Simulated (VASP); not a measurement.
# Zr2N (P1) in VASP: notebook, part 2 of 2

VASP 6.6.1. The steps go on from the part before.

**3. Single point, LDA**

Contents of INCAR:

```
ALGO     = Normal         # electronic algorithm
EDIFF    = 1E-7           # SCF threshold, eV
ENCUT    = 520            # plane-wave cutoff, eV
GGA      = CA             # functional
ISIF     = 2              # what is computed and relaxed
ISMEAR   = -1             # smearing method
LASPH    = True           # aspherical terms in the spheres
LCHARG   = True           # write CHGCAR
LELF     = True           # ELF
LREAL    = False          # projectors in reciprocal space
LVHAR    = True         
LWAVE    = False          # write WAVECAR
NBANDS   = 70             # bands
NELM     = 60             # most SCF steps
PREC     = Accurate       # precision mode
SIGMA    = 0.3            # smearing width, eV
```

Contents of KPOINTS:

```
k-points
0
Gamma
  3 3 3
```

Contents of POSCAR:

```
Zr2N
1.0
    5.5877350000      0.0000000000      0.0000000000
    0.0000000000      5.5877350000      0.0000000000
    0.0000000000      0.0000000000      6.8291300000
Zr N
8 4
Direct
    0.3141523354      0.2804177363      0.0138817097
    0.6719896344      0.7293116084     -0.0174692823
    0.7903739172      0.1539801011      0.2056777364
    0.1519041257      0.7773632787      0.2497243426
    0.2807577668      0.2618055437      0.5146629219
    0.6902975893      0.7191822805      0.4843515938
    0.7761463276      0.1994546985      0.7138830276
    0.1463920533      0.8061047992      0.7333291356
   -0.0036508532     -0.0008232316     -0.0000585726
    0.4816262761      0.4710137471      0.2116960726
   -0.0122589922      0.0274887768      0.4773082369
    0.5171684054      0.5100814552      0.8019762400
```

Potentials or basis: VASP PAW LDA potentials, release 64 (Zr_sv, N).

On the command line:

```bash
cat potpaw_LDA.64/Zr_sv/POTCAR potpaw_LDA.64/N/POTCAR > POTCAR
mpirun -np 1 vasp_std > vasp.out
```

OUTCAR:

```text
EDIFF = 1E-7
   ENCUT = 520
   GGA = CA
   ISIF = 2
   ISMEAR = -1
   LASPH = True
   LREAL = False
   NELM = 60
   PREC = Accurate

 ion  position               nearest neighbor table
   1  0.314  0.280  0.014-  10 1.96  12 2.24   9 2.37   3 3.05   2 3.21   3 3.28   7 3.33   4 3.34
                             4 3.36   8 3.40   5 3.42   5 3.43   8 3.63   7 3.67   2 3.68
   2  0.672  0.729  0.983-  12 1.94   9 2.36  10 2.38   3 2.90   8 3.18   1 3.21   4 3.25   7 3.26
                             6 3.40   8 3.42   6 3.43   4 3.44   7 3.53   3 3.62   1 3.68
   3  0.790  0.154  0.206-   9 2.01  11 2.27  10 2.47   2 2.90   4 2.93   1 3.05   6 3.14   1 3.28
                             7 3.37   7 3.48   5 3.51   5 3.60   2 3.62   6 3.73
   4  0.152  0.777  0.250-   9 2.28  11 2.28  10 2.53   3 2.93   6 3.05   2 3.25   8 3.31   5 3.33
                             1 3.34   1 3.36   6 3.42   2 3.44   5 3.48   8 3.53
   5  0.281  0.262  0.515-  11 2.11  10 2.63  12 2.74   8 3.05   7 3.10   7 3.15   4 3.33   1 3.42
                             1 3.43   6 3.44   8 3.47   4 3.48   3 3.51   3 3.60   6 3.80
   6  0.690  0.719  0.484-  11 2.39  10 2.60  12 2.65   4 3.05   8 3.10   3 3.14   7 3.14   7 3.33
                             2 3.40   4 3.42   2 3.43   5 3.44   8 3.52   3 3.73   5 3.80
   7  0.776  0.199  0.714-  11 2.22  12 2.34   9 2.57   8 3.02   5 3.10   6 3.14   5 3.15   2 3.26
                             1 3.33   6 3.33   3 3.37   3 3.48   2 3.53   1 3.67
   8  0.146  0.806  0.733-   9 2.28  11 2.32  12 2.69   7 3.02   5 3.05   6 3.10   2 3.18   4 3.31
                             1 3.40   2 3.42   5 3.47   6 3.52   4 3.53   1 3.63
   9  0.996  0.999  1.000-   3 2.01   8 2.28   4 2.28   2 2.36   1 2.37   7 2.57
  10  0.482  0.471  0.212-   1 1.96   2 2.38   3 2.47   4 2.53   6 2.60   5 2.63
  11  0.988  0.027  0.477-   5 2.11   7 2.22   3 2.27   4 2.28   8 2.32   6 2.39
  12  0.517  0.510  0.802-   2 1.94   1 2.24   7 2.34   6 2.65   8 2.69   5 2.74

  LATTYP: Found a simple tetragonal cell.
 ALAT       =     5.5877350000
 C/A-ratio  =     1.2221642580

  Lattice vectors:

 A1 = (   5.5877350000,   0.0000000000,   0.0000000000)
 A2 = (   0.0000000000,   5.5877350000,   0.0000000000)
 A3 = (   0.0000000000,   0.0000000000,   6.8291300000)

Analysis of symmetry for initial positions (statically):
=====================================================================
 Subroutine PRICEL returns:
 Original cell was already a primitive cell.

 Routine SETGRP: Setting up the symmetry group for a
 simple tetragonal supercell.

 Subroutine GETGRP returns: Found  1 space group operations
 (whereof  1 operations were pure point group operations)
 out of a pool of 16 trial point group operations.

The static configuration has the point symmetry C_1 .

Analysis of symmetry for dynamics (positions and initial velocities):
=====================================================================
 Subroutine PRICEL returns:
 Original cell was already a primitive cell.

 Routine SETGRP: Setting up the symmetry group for a
 simple tetragonal supercell.

 Subroutine GETGRP returns: Found  1 space group operations
 (whereof  1 operations were pure point group operations)
 out of a pool of 16 trial point group operations.

The dynamic configuration has the point symmetry C_1 .

 Subroutine INISYM returns: Found  1 space group operations
 (whereof  1 operations are pure point group operations),
 and found     1 'primitive' translations

----------------------------------------------------------------------------------------

                                     Primitive cell
[... 90 lines left out ...]
 SYSTEM =  unknown system
   PREC   = accura    normal or accurate (medium, high low for compatibility)
   ISTART =      0    job   : 0-new  1-cont  2-samecut
   ICHARG =      2    charge: 1-file 2-atom 10-const
   ISPIN  =      1    spin polarized calculation?
   LNONCOLLINEAR =      F non collinear calculations
   LSORBIT =      F    spin-orbit coupling
   LASPH  =      T    aspherical Exc in radial PAW
   ENCUT  =  520.0 eV  38.22 Ry    6.18 a.u.  10.39 10.39 12.70*2*pi/ulx,y,z
   NELM   =     60;   NELMIN=  2; NELMDL= -5     # of ELM steps
   EDIFF  = 0.1E-06   stopping-criterion for ELM
   LREAL  =      F    real-space projection
   EDIFFG = 0.1E-05   stopping-criterion for IOM
   NSW    =      0    number of steps for IOM
   IBRION =     -1    ionic relax: 0-MD 1-quasi-New 2-CG
   NFREE  =      0    steps in history (QN), initial steepest desc. (CG)
   ISIF   =      2    stress and relaxation
   ISYM   =      2    0-nonsym 1-usesym 2-fastsym
   POTIM  = 0.5000    time-step for ionic-motion
   TEBEG  =    0.0;   TEEND  =   0.0 temperature during run
   PSTRESS=    0.0 pullay stress
   NELECT =     116.0000    total number of electrons
   NUPDOWN=      -1.0000    fix difference up-down
   EMIN   =  10.00;   EMAX   =-10.00  energy-range for DOS
   EFERMI =   0.00;   METHOD = LEGACY
   ISMEAR =    -1;   SIGMA  =   0.30  broadening in eV -4-tet -1-fermi 0-gaus
   EFERMI_NEDOS =   21; number of points for ismear=-14 and -15
   IALGO  =     38    algorithm
   IMIX   =      4    mixing-type and parameters
     AMIX     =   0.40;   BMIX     =  1.00
     AMIX_MAG =   1.60;   BMIX_MAG =  1.00
  volume/ion in A,a.u.               =      17.77       119.91
  Fermi-wavevector in a.u.,A,eV,Ry     =   1.336437  2.525500 24.300875  1.786064
  Thomas-Fermi vector in A             =   2.465064
   LORBIT       =      0    0 simple, 1 ext, 2 COOP (PROOUT), +10 PAW based schemes
   GGA     = CA    functional components
   LHFCALC =     F    Hartree Fock is set to
   AEXX    =    0.0000 exact exchange contribution
   IVDW    =     0    specifies the selected vdW correction
   LEPSILON=     F    determine dielectric tensor
   LRPA    =     F    only Hartree local field effects (RPA)
 non-spin polarized calculation
  energy-cutoff  :      520.00
  volume of cell :      213.22
 maximum number of plane-waves:      5821
 NGX is ok and might be reduce to    42
   NGX = 21   NGY = 21   NGZ = 25

 number of electron     115.9999999 magnetization

 Free energy of the ion-electron system (eV)
  ---------------------------------------------------
  ext. energy  EPLUGINS =         0.00000000
  ---------------------------------------------------
  free energy    TOTEN  =      -123.69929624 eV

  energy without entropy =     -121.30949194  energy(sigma->0) =     -122.50439409

 E-fermi :   8.4744     XC(G=0): -11.4189

 val. band max:        8.4589189972   @ k =  -0.3333   0.0000   0.3333
 cond. band min:       8.4995087210   @ k =   0.3333   0.0000   0.3333
 fundamental gap:      0.0405897238
 Fermi energy:         8.4744024874

 k-point     1 :       0.0000    0.0000    0.0000
  band No.  band energies     occupation
      1     -40.2443      2.00000
      2     -40.1861      2.00000
      3     -40.1383      2.00000
      4     -40.1039      2.00000
      5     -40.0620      2.00000
      6     -39.9822      2.00000
[... 1011 lines left out ...]
     69      10.9575      0.00051
     70      11.0738      0.00035

------------------------ aborting loop because EDIFF is reached ----------------------------------------

  FORCE on cell =-STRESS in cart. coord.  units (eV):
  Direction    XX          YY          ZZ          XY          YZ          ZX
  --------------------------------------------------------------------------------------
  -------------------------------------------------------------------------------------
  Total      -12.3930009    -15.2458458    -15.5392266      1.0928516      3.5792311      1.2664740
  in kB      -93.1215251   -114.5579204   -116.7623962      8.2117328     26.8944914      9.5163387
  external PRESSURE =    -108.1472806 kB  Pullay stress =       0.0000000 kB

 VOLUME and BASIS-vectors are now :
 -----------------------------------------------------------------------------
  energy-cutoff  :      520.00
  volume of cell :      213.22
      direct lattice vectors                 reciprocal lattice vectors
     5.587735000  0.000000000  0.000000000     0.178963390  0.000000000  0.000000000
     0.000000000  5.587735000  0.000000000     0.000000000  0.178963390  0.000000000
     0.000000000  0.000000000  6.829130000     0.000000000  0.000000000  0.146431537

 POSITION                                       TOTAL-FORCE (eV/Angst)
 -----------------------------------------------------------------------------------
      1.75540      1.56690      0.09480        -1.288166     -0.560325     -2.173525
      3.75490      4.07520      6.70983         0.190520     -0.107951      1.389113
      4.41640      0.86040      1.40460        -0.777727      3.375990      2.715284
      0.84880      4.34370      1.70540         1.779458     -0.533073     -0.006947
      1.56880      1.46290      3.51470         0.834697      1.630290     -1.269939
      3.85720      4.01860      3.30770        -0.934070     -0.731066     -0.106140
      4.33690      1.11450      4.87520         0.440037      0.797578      1.159075
      0.81800      4.50430      5.00800         1.414495     -0.803233      0.659187
      5.56733      5.58313      6.82873         0.375131     -0.843217     -1.574717
      2.69120      2.63190      1.44570         0.601724      1.425062      2.479860
      5.51924      0.15360      3.25960        -0.842748     -1.813763      0.207486
      2.88980      2.85020      5.47680        -1.793351     -1.836291     -3.478736
 -----------------------------------------------------------------------------------
    total drift:                                0.000069      0.000080     -0.000040

  FREE ENERGIE OF THE ION-ELECTRON SYSTEM (eV)
  ---------------------------------------------------
  free  energy   TOTEN  =      -123.6992962437 eV

  energy  without entropy=     -121.3094919359  energy(sigma->0) =     -122.50439409
```

It took 2.7 min on 1 thread of Intel Xeon 6975P-C (Granite Rapids), shared host; peak memory 0.32 GiB.

Results:

```
Free energy            : -123.6993 eV
Pressure               : -10.8 GPa
Largest force          : 4.402 eV/Å
Band gap on the k mesh : zero (band 58 reaches 8.73 eV, above the bottom of band 59 at 8.45 eV)
```

Forces on the atoms (eV/Å):
```
Zr  -1.288 -0.560 -2.174
Zr   0.191 -0.108  1.389
Zr  -0.778  3.376  2.715
Zr   1.779 -0.533 -0.007
Zr   0.835  1.630 -1.270
Zr  -0.934 -0.731 -0.106
Zr   0.440  0.798  1.159
Zr   1.414 -0.803  0.659
N    0.375 -0.843 -1.575
N    0.602  1.425  2.480
N   -0.843 -1.814  0.207
N   -1.793 -1.836 -3.479
```

Levels at points of the mesh, in eV from the Fermi level:
```
           k point  band 54  band 55  band 56  band 57  band 58  band 59  band 60  band 61  band 62  band 63
(0.00, 0.00, 0.00)    -0.98    -0.83    -0.65    -0.03     0.26     0.37     0.56     0.70     0.92     1.06
```

Caveat: the k points lie up to 0.37 Å⁻¹ apart; forces of over 1 eV/Å act on the atoms, so gaps and moduli don't describe the material at rest.

**4. Single point, LDA**

Contents of INCAR:

```
ALGO = Normal
EDIFF = 1E-6
ENCUT = 520
ISIF = 2
ISMEAR = -1
LASPH = True
LCHARG = False
LREAL = False
LWAVE = False
NBANDS = 70
NELM = 60
PREC = Accurate
SIGMA = 0.3
```

KPOINTS is that of step 3.

Contents of POSCAR:

```
Zr2N
1.0
    5.5877350000      0.0000000000      0.0000000000
    0.0000000000      5.5877350000      0.0000000000
    0.0000000000      0.0000000000      6.8291300000
Zr N
8 4
Direct
    0.3314044063      0.2161877755     -0.0138963528
    0.6655827451      0.7161399028      0.0279684235
    0.7642810548      0.2002958265      0.2535901352
    0.2057363136      0.7262871271      0.2181537033
    0.2520878317      0.3001931910      0.5196708805
    0.6582810387      0.6852687180      0.5002833450
    0.8026329094      0.1942468639      0.7236353679
    0.1662390933      0.8323766249      0.7068982433
   -0.0203302411     -0.0969444686     -0.0293302368
    0.5078981018      0.4691167351      0.2444674505
   -0.0083754867     -0.0401772811      0.4558706600
    0.5457130662      0.5288189222      0.7594964512
```

Potentials or basis: VASP PAW LDA potentials, release 64 (Zr_sv, N).

On the command line:

```bash
cat potpaw_LDA.64/Zr_sv/POTCAR potpaw_LDA.64/N/POTCAR > POTCAR
mpirun -np 1 vasp_std > vasp.out
```

OUTCAR:

```text
EDIFF = 1E-6
   ENCUT = 520
   ISIF = 2
   ISMEAR = -1
   LASPH = True
   LREAL = False
   NELM = 60
   PREC = Accurate

 ion  position               nearest neighbor table
   1  0.331  0.216  0.986-  10 2.47  12 2.62   9 2.63   8 3.01   3 3.03   7 3.19   4 3.24   5 3.25
                             4 3.34   2 3.37   2 3.37   7 3.46   3 3.66   5 3.70
   2  0.666  0.716  0.028-   9 2.08  10 2.21  12 2.21   4 2.88   3 3.16   6 3.23   4 3.29   3 3.31
                             1 3.37   1 3.37   7 3.47   8 3.61   6 3.61   8 3.61   7 3.66
   3  0.764  0.200  0.254-  10 2.08  11 2.31   9 2.82   1 3.03   2 3.16   7 3.22   6 3.25   2 3.31
                             5 3.32   6 3.39   5 3.44   7 3.63   4 3.63   1 3.66   4 3.84
   4  0.206  0.726  0.218-  10 2.22   9 2.33  11 2.40   2 2.88   5 3.16   6 3.19   1 3.24   2 3.29
                             1 3.34   8 3.40   8 3.55   6 3.62   3 3.63   5 3.82   3 3.84
   5  0.252  0.300  0.520-  11 2.43  10 2.54  12 2.65   7 2.93   8 2.95   6 3.13   4 3.16   1 3.25
                             8 3.27   3 3.32   7 3.43   3 3.44   1 3.70   4 3.82
   6  0.658  0.685  0.500-  12 2.07  10 2.28  11 2.43   5 3.13   4 3.19   8 3.20   2 3.23   7 3.24
                             3 3.25   8 3.27   7 3.33   3 3.39   2 3.61   4 3.62
[... 1233 lines left out ...]
  FORCE on cell =-STRESS in cart. coord.  units (eV):
  Direction    XX          YY          ZZ          XY          YZ          ZX
  --------------------------------------------------------------------------------------
  -------------------------------------------------------------------------------------
  Total      -11.7729210    -16.3443503    -18.1207486     -1.5100373     -2.1586476     -1.8691088
  in kB      -88.4622190   -122.8121294   -136.1600599    -11.3464829    -16.2201682    -14.0445611
  external PRESSURE =    -115.8114695 kB  Pullay stress =       0.0000000 kB

 VOLUME and BASIS-vectors are now :
 -----------------------------------------------------------------------------
  energy-cutoff  :      520.00
  volume of cell :      213.22
      direct lattice vectors                 reciprocal lattice vectors
     5.587735000  0.000000000  0.000000000     0.178963390  0.000000000  0.000000000
     0.000000000  5.587735000  0.000000000     0.000000000  0.178963390  0.000000000
     0.000000000  0.000000000  6.829130000     0.000000000  0.000000000  0.146431537

 POSITION                                       TOTAL-FORCE (eV/Angst)
 -----------------------------------------------------------------------------------
      1.85180      1.20800      6.73423        -0.739115      1.405668      0.020438
      3.71910      4.00160      0.19100         0.440770     -1.106837     -2.664910
      4.27060      1.11920      1.73180         1.824223     -0.843214      0.060110
      1.14960      4.05830      1.48980        -2.094992      1.319015      1.172712
      1.40860      1.67740      3.54890         1.180769     -0.330355     -1.318631
      3.67830      3.82910      3.41650         1.509560      0.265281     -0.519993
      4.48490      1.08540      4.94180        -1.270389      0.833498      1.151807
      0.92890      4.65110      4.82750         1.702192     -3.151519      0.559968
      5.47414      5.04603      6.62883         0.860939      1.828144      0.636418
      2.83800      2.62130      1.66950        -1.483101      0.120241      0.120864
      5.54093      5.36324      3.11320        -0.773725      1.036054      0.628684
      3.04930      2.95490      5.18670        -1.157131     -1.375977      0.152533
 -----------------------------------------------------------------------------------
    total drift:                               -0.000212      0.000001      0.000302

  FREE ENERGIE OF THE ION-ELECTRON SYSTEM (eV)
  ---------------------------------------------------
  free  energy   TOTEN  =      -122.9980769673 eV

  energy  without entropy=     -120.4778680520  energy(sigma->0) =     -121.73797251
```

OSZICAR:

```text
N       E                     dE             d eps       ncg     rms          rms(c)
DAV:   1     0.123903836314E+04    0.12390E+04   -0.61514E+04  1960   0.166E+03
DAV:   2    -0.119417242175E+02   -0.12510E+04   -0.12195E+04  2244   0.495E+02
DAV:   3    -0.127968819531E+03   -0.11603E+03   -0.11390E+03  2872   0.121E+02
DAV:   4    -0.138483408175E+03   -0.10515E+02   -0.10432E+02  3024   0.316E+01
DAV:   5    -0.139372199700E+03   -0.88879E+00   -0.88749E+00  2776   0.683E+00    0.443E+01
DAV:   6    -0.124164554391E+03    0.15208E+02   -0.11947E+02  2556   0.309E+01    0.199E+01
DAV:   7    -0.123170407983E+03    0.99415E+00   -0.16265E+01  2456   0.124E+01    0.102E+01
DAV:   8    -0.123116761399E+03    0.53647E-01   -0.25729E+00  2648   0.690E+00    0.308E+00
DAV:   9    -0.123002381692E+03    0.11438E+00   -0.91555E-01  2392   0.380E+00    0.119E+00
DAV:  10    -0.123000081716E+03    0.23000E-02   -0.15050E-01  2528   0.161E+00    0.670E-01
DAV:  11    -0.122998434277E+03    0.16474E-02   -0.28423E-02  2648   0.805E-01    0.284E-01
DAV:  12    -0.122998094490E+03    0.33979E-03   -0.72964E-03  2448   0.397E-01    0.881E-02
DAV:  13    -0.122998119643E+03   -0.25154E-04   -0.10616E-03  2616   0.153E-01    0.523E-02
DAV:  14    -0.122998081543E+03    0.38100E-04   -0.20877E-04  2440   0.628E-02    0.260E-02
DAV:  15    -0.122998075955E+03    0.55879E-05   -0.61597E-05  2704   0.284E-02    0.117E-02
DAV:  16    -0.122998076277E+03   -0.32164E-06   -0.16327E-05  1960   0.108E-02    0.305E-03
DAV:  17    -0.122998076967E+03   -0.69048E-06   -0.78047E-06  1232   0.517E-03
   1 F= -.12299808E+03 E0= -.12173797E+03  d E =-.252021E+01
```

stdout:

```text
POSCAR found type information on POSCAR ZrN
 POSCAR found :  2 types and      12 ions
 scaLAPACK will be used
 LDA part: xc-table for (Slater(with rela. corr.)+CA(PZ))
 , standard interpolation
 POSCAR, INCAR and KPOINTS ok, starting setup
 FFT: planning ... GRIDC
 FFT: planning ... GRID_SOFT
 FFT: planning ... GRID
 WAVECAR not read
 entering main loop
```

Run time: 2.7 min. Hardware: 1 thread of Intel Xeon 6975P-C (Granite Rapids), shared host; peak memory 0.32 GiB.

Results:

```yaml
Free_energy: -122.9981 eV
Pressure: -11.6 GPa
Largest_force: 3.625 eV/Å
Band_gap_on_the_k_mesh: zero (band 58 reaches 8.58 eV, above the bottom of band 59 at 8.49 eV)
```

Forces in eV/Å, atoms in the order of the input:
```
Zr  -0.739  1.406  0.020
Zr   0.441 -1.107 -2.665
Zr   1.824 -0.843  0.060
Zr  -2.095  1.319  1.173
Zr   1.181 -0.330 -1.319
Zr   1.510  0.265 -0.520
Zr  -1.270  0.833  1.152
Zr   1.702 -3.152  0.560
N    0.861  1.828  0.636
N   -1.483  0.120  0.121
N   -0.774  1.036  0.629
N   -1.157 -1.376  0.153
```

Caveat: the k points lie up to 0.37 Å⁻¹ apart; forces of over 1 eV/Å act on the atoms, so gaps and moduli don't describe the material at rest.
